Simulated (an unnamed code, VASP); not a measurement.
**Two plane-wave programs on Sb2Se3**

```
CELL_PARAMETERS angstrom
11.66542 0.00000 0.00000
0.00000 3.99037 0.00000
0.00000 0.00000 11.36004
ATOMIC_POSITIONS crystal
Sb 0.01972 0.25000 0.32924
Sb 0.98028 0.75000 0.67076
Sb 0.48028 0.75000 0.82924
Sb 0.51972 0.25000 0.17076
Sb 0.15133 0.75000 0.03979
Sb 0.84867 0.25000 0.96021
Sb 0.34867 0.25000 0.53979
Sb 0.65133 0.75000 0.46021
Se 0.05586 0.25000 0.86746
Se 0.94414 0.75000 0.13254
Se 0.44414 0.75000 0.36746
Se 0.55586 0.25000 0.63254
Se 0.12870 0.75000 0.44672
Se 0.87130 0.25000 0.55328
Se 0.37130 0.25000 0.94672
Se 0.62870 0.75000 0.05328
Se 0.21609 0.25000 0.19844
Se 0.78391 0.75000 0.80156
Se 0.28391 0.75000 0.69844
Se 0.71609 0.25000 0.30156
```

Alike in both runs: functional PBE; dispersion D3(BJ); k mesh 3 × 9 × 3; occupations gaussian, width 0.03 eV; no spin polarisation.

The unnamed code relaxed the structure, and its values are those at the end. VASP's run is a single point on that final structure, the one shown.

|  | VASP | unnamed code |
| --- | --- | --- |
| version | VASP 6.6.1 | unnamed code |
| potentials or method | VASP PAW PBE potentials, release 64 (Sb, Se) | scalar-relativistic, plane waves, PAW |
| plane-wave cutoff (eV) | 520 | 420 |
| valence electrons in the cell | 112 | 312 |

```csv
,VASP,unnamed code,unnamed code less VASP
gap on the k mesh at the Fermi level (eV),0.86,0.87,+0.008
least direct gap on the mesh (eV),0.95,0.97,+0.016
pressure (GPa),0.0,0.0,0.00
rms of the force components (eV/Å),0.014,0.001,-0.0130
```

VASP's potentials hold 112 valence electrons a cell and the unnamed code's 312, so a difference there can come from the potentials and not from the codes.

Neither program's run includes spin-orbit coupling.

Time and hardware:

- unnamed code: 211 s of wall time on 16 threads of an AMD EPYC (Zen 3), started by `dft run input.yaml --threads 16 --pin off --max-ram 28672MiB --backend cpu --events-out ev --progress --plain --runs-dir out`.

Each run was timed once on a shared host, so it is rough. The unnamed code's time covers its whole relaxation, of 9 steps. The unnamed code was a development build. These times show the scale of the cost.
